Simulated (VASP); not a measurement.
# In2SbAs (P-4m2) in VASP: single point with PBE

Aim: the single point of In2SbAs with PBE.

Program: VASP 6.6.1. These are calculated values, not measurements. Logs are shortened: lines on timing, memory, paths and dates and some standing lists are left out, and cuts for length are marked.

## Step 1: The cell of the first run

It takes space group P-4m2 (No. 115, tetragonal). The conventional cell has a = 4.203 Å, b = 4.203 Å, c = 5.944 Å, α = 90.00°, β = 90.00°, γ = 90.00°. In (site symmetry 2mm) has 2 Sb at 2.57 Å and 2 As at 2.57 Å within 3.4 Å. Sb (site symmetry -4m2) has 4 In at 2.57 Å within 3.4 Å. Within 3.4 Å of As (site symmetry -4m2) lie 4 In at 2.57 Å.

## Step 2: Single point, PBE

INCAR

```
ALGO = Normal
EDIFF = 1E-7
ENCUT = 520
GGA = PE
ISIF = 2
ISMEAR = 0
LASPH = True
LCHARG = True
LELF = True
LREAL = False
LVHAR = True
LWAVE = False
NBANDS = 26
NELM = 80
PREC = Accurate
SIGMA = 0.1
```

KPOINTS

```
k-points
0
Gamma
  4 4 4
```

POSCAR

```
In2SbAs
1.0
    4.2027357000      0.0000000000      0.0000000000
    0.0000000000      4.2027357000      0.0000000000
    0.0000000000      0.0000000000      5.9435658200
In Sb As
2 1 1
Direct
    0.5000000000      0.0000000000      0.7500000000
    0.0000000000      0.5000000000      0.2500000000
    0.5000000000      0.5000000000      0.5000000000
    0.0000000000      0.0000000000      0.0000000000
```

Potentials or basis: VASP PAW PBE potentials, release 64 (In_d, Sb, As).

Launch:

```sh
> cat potpaw_PBE.64/In_d/POTCAR potpaw_PBE.64/Sb/POTCAR potpaw_PBE.64/As/POTCAR > POTCAR
> mpirun -np 1 vasp_std > vasp.out
```

OUTCAR:

```text
EDIFF = 1E-7
   ENCUT = 520
   GGA = PE
   ISIF = 2
   ISMEAR = 0
   LASPH = True
   LREAL = False
   NELM = 80
   PREC = Accurate

 ion  position               nearest neighbor table
   1  0.500  0.000  0.750-   3 2.57   4 2.57   3 2.57   4 2.57
   2  0.000  0.500  0.250-   3 2.57   4 2.57   4 2.57   3 2.57
   3  0.500  0.500  0.500-   1 2.57   2 2.57   1 2.57   2 2.57
   4  0.000  0.000  0.000-   1 2.57   2 2.57   2 2.57   1 2.57

  LATTYP: Found a simple tetragonal cell.
 ALAT       =     4.2027357000
 C/A-ratio  =     1.4142135609

  Lattice vectors:

 A1 = (   4.2027357000,   0.0000000000,   0.0000000000)
 A2 = (   0.0000000000,   4.2027357000,   0.0000000000)
 A3 = (   0.0000000000,   0.0000000000,   5.9435658200)

Analysis of symmetry for initial positions (statically):
=====================================================================
 Subroutine PRICEL returns:
 Original cell was already a primitive cell.

 Routine SETGRP: Setting up the symmetry group for a
 simple tetragonal supercell.

 Subroutine GETGRP returns: Found  8 space group operations
 (whereof  8 operations were pure point group operations)
 out of a pool of 16 trial point group operations.

The static configuration has the point symmetry D_2d.

Analysis of symmetry for dynamics (positions and initial velocities):
=====================================================================
 Subroutine PRICEL returns:
 Original cell was already a primitive cell.

 Routine SETGRP: Setting up the symmetry group for a
 simple tetragonal supercell.

 Subroutine GETGRP returns: Found  8 space group operations
 (whereof  8 operations were pure point group operations)
 out of a pool of 16 trial point group operations.

The dynamic configuration has the point symmetry D_2d.

 Subroutine INISYM returns: Found  8 space group operations
 (whereof  8 operations are pure point group operations),
 and found     1 'primitive' translations

----------------------------------------------------------------------------------------

                                     Primitive cell

  volume of cell :     104.9811

  direct lattice vectors                    reciprocal lattice vectors
     4.202735700  0.000000000  0.000000000     0.237940254  0.000000000  0.000000000
     0.000000000  4.202735700  0.000000000     0.000000000  0.237940254  0.000000000
     0.000000000  0.000000000  5.943565820     0.000000000  0.000000000  0.168249167

  length of vectors
     4.202735700  4.202735700  5.943565820     0.237940254  0.237940254  0.168249167

  position of ions in fractional coordinates (direct lattice)
     0.500000000  0.000000000  0.750000000
     0.000000000  0.500000000  0.250000000
     0.500000000  0.500000000  0.500000000
     0.000000000  0.000000000  0.000000000

  ion indices of the primitive-cell ions
   primitive index   ion index
                 1           1
                 2           2
                 3           3
                 4           4

----------------------------------------------------------------------------------------

 KPOINTS: k-points

Automatic generation of k-mesh.
 Grid dimensions read from file:
 generate k-points for:    4    4    4

 Generating k-lattice:

  Cartesian coordinates                     Fractional coordinates (reciprocal lattice)
     0.059485064  0.000000000  0.000000000     0.250000000  0.000000000  0.000000000
     0.000000000  0.059485064  0.000000000     0.000000000  0.250000000  0.000000000
     0.000000000  0.000000000  0.042062292     0.000000000  0.000000000  0.250000000

  Length of vectors
     0.059485064  0.059485064  0.042062292

  Shift w.r.t. Gamma in fractional coordinates (k-lattice)
     0.000000000  0.000000000  0.000000000

 Subroutine IBZKPT returns following result:
 ===========================================

 Found     18 irreducible k-points:

 Following reciprocal coordinates:
            Coordinates               Weight
  0.000000  0.000000  0.000000      1.000000
  0.250000  0.000000  0.000000      4.000000
  0.500000  0.000000  0.000000      2.000000
  0.250000  0.250000  0.000000      4.000000
  0.500000  0.250000  0.000000      4.000000
  0.500000  0.500000  0.000000      1.000000
[... 10 lines left out ...]
  0.500000  0.250000  0.500000      4.000000
  0.500000  0.500000  0.500000      1.000000
   k-points           NKPTS =     18   k-points in BZ     NKDIM =     18   number of bands    NBANDS=     26
   number of dos      NEDOS =    301   number of ions     NIONS =      4
   total plane-waves  NPLWV =  49152
   dimension x,y,z NGX =    32 NGY =   32 NGZ =   48
   dimension x,y,z NGXF=    64 NGYF=   64 NGZF=   96
   ions per type =               2   1   1
   NGX,Y,Z   is equivalent  to a cutoff of  12.66, 12.66, 13.43 a.u.
   NGXF,Y,Z  is equivalent  to a cutoff of  25.32, 25.32, 26.85 a.u.
 SYSTEM =  unknown system
   PREC   = accura    normal or accurate (medium, high low for compatibility)
   ISTART =      0    job   : 0-new  1-cont  2-samecut
   ICHARG =      2    charge: 1-file 2-atom 10-const
   ISPIN  =      1    spin polarized calculation?
   LNONCOLLINEAR =      F non collinear calculations
   LSORBIT =      F    spin-orbit coupling
   LASPH  =      T    aspherical Exc in radial PAW
   ENCUT  =  520.0 eV  38.22 Ry    6.18 a.u.   7.81  7.81 11.05*2*pi/ulx,y,z
   NELM   =     80;   NELMIN=  2; NELMDL= -5     # of ELM steps
   EDIFF  = 0.1E-06   stopping-criterion for ELM
   LREAL  =      F    real-space projection
   EDIFFG = 0.1E-05   stopping-criterion for IOM
   NSW    =      0    number of steps for IOM
   IBRION =     -1    ionic relax: 0-MD 1-quasi-New 2-CG
   NFREE  =      0    steps in history (QN), initial steepest desc. (CG)
   ISIF   =      2    stress and relaxation
   ISYM   =      2    0-nonsym 1-usesym 2-fastsym
   POTIM  = 0.5000    time-step for ionic-motion
   TEBEG  =    0.0;   TEEND  =   0.0 temperature during run
   PSTRESS=    0.0 pullay stress
   NELECT =      36.0000    total number of electrons
   NUPDOWN=      -1.0000    fix difference up-down
   EMIN   =  10.00;   EMAX   =-10.00  energy-range for DOS
   EFERMI =   0.00;   METHOD = LEGACY
   ISMEAR =     0;   SIGMA  =   0.10  broadening in eV -4-tet -1-fermi 0-gaus
   EFERMI_NEDOS =   21; number of points for ismear=-14 and -15
   IALGO  =     38    algorithm
   IMIX   =      4    mixing-type and parameters
     AMIX     =   0.40;   BMIX     =  1.00
     AMIX_MAG =   1.60;   BMIX_MAG =  1.00
  volume/ion in A,a.u.               =      26.25       177.11
  Fermi-wavevector in a.u.,A,eV,Ry     =   1.145879  2.165396 17.864962  1.313038
  Thomas-Fermi vector in A             =   2.282565
   LORBIT       =      0    0 simple, 1 ext, 2 COOP (PROOUT), +10 PAW based schemes
   GGA     = PE    functional components
   LHFCALC =     F    Hartree Fock is set to
   AEXX    =    0.0000 exact exchange contribution
   IVDW    =     0    specifies the selected vdW correction
   LEPSILON=     F    determine dielectric tensor
   LRPA    =     F    only Hartree local field effects (RPA)
 non-spin polarized calculation
 Gauss-broadening in eV      SIGMA  =   0.10
  energy-cutoff  :      520.00
  volume of cell :      104.98
 maximum number of plane-waves:      2856
 NGX is ok and might be reduce to    32
   NGX = 15   NGY = 15   NGZ = 23

 number of electron      36.0000013 magnetization

 Free energy of the ion-electron system (eV)
  ---------------------------------------------------
  ext. energy  EPLUGINS =         0.00000000
  ---------------------------------------------------
  free energy    TOTEN  =       -13.16252263 eV

  energy without entropy =      -13.16250142  energy(sigma->0) =      -13.16251203

 E-fermi :   6.9254     XC(G=0):  -9.5788

 val. band max:        6.6980837210   @ k =   0.0000   0.0000   0.0000
 cond. band min:       7.1365269781   @ k =   0.0000   0.0000   0.0000
 fundamental gap:      0.4384432571
 Fermi energy:         6.9253575769

 k-point     1 :       0.0000    0.0000    0.0000
  band No.  band energies     occupation
      1      -8.5144      2.00000
      2      -8.3270      2.00000
      3      -8.3270      2.00000
      4      -8.3213      2.00000
      5      -8.1936      2.00000
      6      -8.1936      2.00000
[... 18 lines left out ...]
     25      13.4355      0.00000
     26      15.9855      0.00000

 k-point     2 :       0.2500    0.0000    0.0000
  band No.  band energies     occupation
      1      -8.4962      2.00000
      2      -8.3707      2.00000
      3      -8.3156      2.00000
      4      -8.3012      2.00000
      5      -8.2230      2.00000
      6      -8.2037      2.00000
[... 18 lines left out ...]
     25      13.9419      0.00000
     26      14.0360      0.00000

 k-point     3 :       0.5000    0.0000    0.0000
  band No.  band energies     occupation
      1      -8.4828      2.00000
      2      -8.4117      2.00000
      3      -8.3017      2.00000
      4      -8.2927      2.00000
      5      -8.2326      2.00000
      6      -8.2169      2.00000
[... 18 lines left out ...]
     25      12.0580      0.00000
     26      12.5702      0.00000

 k-point     4 :       0.2500    0.2500    0.0000
  band No.  band energies     occupation
      1      -8.5062      2.00000
      2      -8.4130      2.00000
      3      -8.2873      2.00000
      4      -8.2675      2.00000
      5      -8.2430      2.00000
      6      -8.1947      2.00000
[... 18 lines left out ...]
     25      12.8305      0.00000
     26      12.9342      0.00000

 k-point     5 :       0.5000    0.2500    0.0000
  band No.  band energies     occupation
      1      -8.5270      2.00000
      2      -8.4390      2.00000
      3      -8.2694      2.00000
      4      -8.2559      2.00000
      5      -8.2284      2.00000
      6      -8.1916      2.00000
[... 18 lines left out ...]
     25      14.3276      0.00000
     26      15.1010      0.00000

 k-point     6 :       0.5000    0.5000    0.0000
  band No.  band energies     occupation
      1      -8.5642      2.00000
      2      -8.4684      2.00000
      3      -8.2469      2.00000
      4      -8.2157      2.00000
      5      -8.2157      2.00000
      6      -8.1918      2.00000
[... 253 lines left out ...]
 k-point    15 :       0.5000    0.0000    0.5000
  band No.  band energies     occupation
      1      -8.4882      2.00000
      2      -8.4141      2.00000
      3      -8.3118      2.00000
      4      -8.2988      2.00000
      5      -8.2423      2.00000
      6      -8.2306      2.00000
[... 18 lines left out ...]
     25      13.0246      0.00000
     26      13.0934      0.00000

 k-point    16 :       0.2500    0.2500    0.5000
  band No.  band energies     occupation
      1      -8.4847      2.00000
      2      -8.4130      2.00000
      3      -8.3007      2.00000
      4      -8.2686      2.00000
      5      -8.2530      2.00000
      6      -8.2225      2.00000
[... 18 lines left out ...]
     25      12.2911      0.00000
     26      12.2954      0.00000

 k-point    17 :       0.5000    0.2500    0.5000
  band No.  band energies     occupation
      1      -8.5131      2.00000
      2      -8.4242      2.00000
      3      -8.2976      2.00000
      4      -8.2601      2.00000
      5      -8.2335      2.00000
      6      -8.2182      2.00000
[... 18 lines left out ...]
     25      13.6741      0.00000
     26      13.9702      0.00000

 k-point    18 :       0.5000    0.5000    0.5000
  band No.  band energies     occupation
      1      -8.5382      2.00000
      2      -8.4407      2.00000
      3      -8.2830      2.00000
      4      -8.2227      2.00000
      5      -8.2227      2.00000
      6      -8.2077      2.00000
[... 18 lines left out ...]
     25      12.1842      0.00000
     26      12.1842      0.00000

------------------------ aborting loop because EDIFF is reached ----------------------------------------

  FORCE on cell =-STRESS in cart. coord.  units (eV):
  Direction    XX          YY          ZZ          XY          YZ          ZX
  --------------------------------------------------------------------------------------
  -------------------------------------------------------------------------------------
  Total       11.5987725     11.5987725     10.8593489      0.0000000      0.0000000     -0.0000000
  in kB      177.0155331    177.0155331    165.7307653      0.0000000      0.0000000     -0.0000000
  external PRESSURE =     173.2539438 kB  Pullay stress =       0.0000000 kB

 VOLUME and BASIS-vectors are now :
 -----------------------------------------------------------------------------
  energy-cutoff  :      520.00
  volume of cell :      104.98
      direct lattice vectors                 reciprocal lattice vectors
     4.202735700  0.000000000  0.000000000     0.237940254  0.000000000  0.000000000
     0.000000000  4.202735700  0.000000000     0.000000000  0.237940254  0.000000000
     0.000000000  0.000000000  5.943565820     0.000000000  0.000000000  0.168249167

 POSITION                                       TOTAL-FORCE (eV/Angst)
 -----------------------------------------------------------------------------------
      2.10137      0.00000      4.45767         0.000000      0.000000      1.712703
      0.00000      2.10137      1.48589        -0.000000      0.000000     -1.712703
      2.10137      2.10137      2.97178        -0.000000     -0.000000      0.000000
      0.00000      0.00000      0.00000        -0.000000      0.000000      0.000000
 -----------------------------------------------------------------------------------
    total drift:                                0.000000      0.000000     -0.000000

  FREE ENERGIE OF THE ION-ELECTRON SYSTEM (eV)
  ---------------------------------------------------
  free  energy   TOTEN  =       -13.1625226321 eV

  energy  without entropy=      -13.1625014206  energy(sigma->0) =      -13.16251203
```

It took 48 s on 1 thread of AMD EPYC 7R13 (Zen 3), shared host; peak memory 0.2 GiB.

Results:

| Quantity | Value |
| --- | --- |
| Free energy | -13.1625 eV |
| Pressure | 17.3 GPa |
| Largest force | 1.713 eV/Å |
| Band gap on the k mesh | 0.44 eV, direct |

Forces in eV/Å, atoms in the order of the input:
```
In   0.000  0.000  1.713
In   0.000  0.000 -1.713
Sb   0.000  0.000  0.000
As   0.000  0.000  0.000
```

Caveat: spin-orbit coupling is left out, which moves the levels of the heavy elements; forces of over 1 eV/Å act on the atoms, so gaps and moduli don't describe the material at rest. A k mesh can miss the band edges.
